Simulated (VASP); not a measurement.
The system is AgI.

```
CELL_PARAMETERS angstrom
4.62040 0.00000 0.00000
-2.31020 4.00138 0.00000
0.00000 0.00000 7.56980
ATOMIC_POSITIONS crystal
I 0.33333 0.66667 0.50000
I 0.66667 0.33333 0.00000
Ag 0.33333 0.66667 0.13000
Ag 0.66667 0.33333 0.63000
```

Base run:

| Property | Result |
| --- | --- |
| Program | VASP 6.6.1 |
| Functional | PBE |
| Potentials or basis | VASP PAW PBE potentials, release 64 (I, Ag) |
| Cutoff | 500 eV |
| k mesh | 7 × 7 × 4 |
| Occupations | fermi-dirac, width 0.05 eV |
| Spin | no spin polarisation |

Its results: band gap on the k mesh 1.38 eV; pressure 1.1 GPa; largest force 0.075 eV/Å.

Task: The run is repeated on the same cell with these changes: functional from PBE to LDA; potentials or basis from VASP PAW PBE potentials, release 64 (I, Ag) to VASP PAW LDA potentials, release 64 (I, Ag). What comes out?

Result: Band gap on the k mesh 1.12 eV; pressure -2.9 GPa; largest force 0.070 eV/Å.

Caveats: spin-orbit coupling is left out, which moves the levels of the heavy elements.

Wall times with 4 atoms in the input: PBE single point, 98 s; LDA single point, 1.9 min. They ran on one MPI rank of Intel Xeon 8259CL. Launch command: `mpirun -np 1 vasp_std > vasp.out`. The times give a sense of scale, and aren't a controlled comparison. The hosts were shared, so the times are rough.
